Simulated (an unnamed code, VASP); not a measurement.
**Two plane-wave programs on Al**

The input INCAR:

```
SYSTEM = Al
PREC = Accurate ; ENCUT = 520
EDIFF = 1E-6 ; ISMEAR = -1
SIGMA = 0.1 ; LREAL = .FALSE.
LASPH = .TRUE. ; NELM = 60
ALGO = Normal ; ISIF = 2
LWAVE = .FALSE. ; LCHARG = .FALSE.
GGA = CA ; NBANDS = 10
```

Contents of KPOINTS:

```
Automatic mesh
0
G
  14 14 8
  0 0 0
```

File POSCAR:

```
Al
1.0
    2.7176770640      0.0000000000      0.0000000000
   -1.3588385320      2.3535773767      0.0000000000
    0.0000000000      0.0000000000      4.3825713306
Al
2
Direct
    0.3333333333      0.6666666667      0.2500000000
    0.6666666667      0.3333333333      0.7500000000
```

Input for the unnamed code:

```yaml
crystal:
  lattice:
    - [2.717677064, 0.0, 0.0]
    - [-1.358838532, 2.3535773767, 0.0]
    - [0.0, 0.0, 4.3825713306]
  atoms:
    - { symbol: Al, position: [0.3333333333, 0.6666666667, 0.25] }
    - { symbol: Al, position: [0.6666666667, 0.3333333333, 0.75] }
hamiltonian:
  xc: lda
  pseudopotentials:
    kind: paw
    paw:
      Al: "pseudopotentials/Al.paw"
basis:
  ecutwfc: 420
  fft_grid_basis: typed
kpoints:
  mp_grid: { grid: [14, 14, 8], shift: [0, 0, 0] }
magnetization:
  spin_polarized: false
scf:
  occupations: { method: fermi_dirac, width: 0.1 }
  lower_state_search: "off"
output:
  stress: true
```

Alike in both runs: task single point; functional LDA; k mesh 14 × 14 × 8; occupations fermi-dirac, width 0.1 eV; no spin polarisation.

|  | VASP | unnamed code |
| --- | --- | --- |
| version | VASP 6.6.1 | unnamed code |
| potentials or method | VASP PAW LDA potentials, release 64 (Al), cutoff 520 eV | plane waves (420 eV) with PAW, scalar-relativistic |
| valence electrons in the cell | 6 | 6 |

```csv
,VASP,unnamed code,unnamed code less VASP
pressure (GPa),13.9,13.7,-0.18
"traceless stress, the component that is largest in VASP (GPa)",2.04,2.03,-0.012
```

LDA's correlation is that of Perdew and Zunger in VASP and of Perdew and Wang (1992) in the unnamed code.

Cost of the runs:

- unnamed code: 0.62 s of wall time on 2 threads of an Arm Neoverse V2.

Each run was timed once on a shared host, so it is rough. A run may also have computed things that aren't shown. The unnamed code was a development build. These times show the scale of the cost.
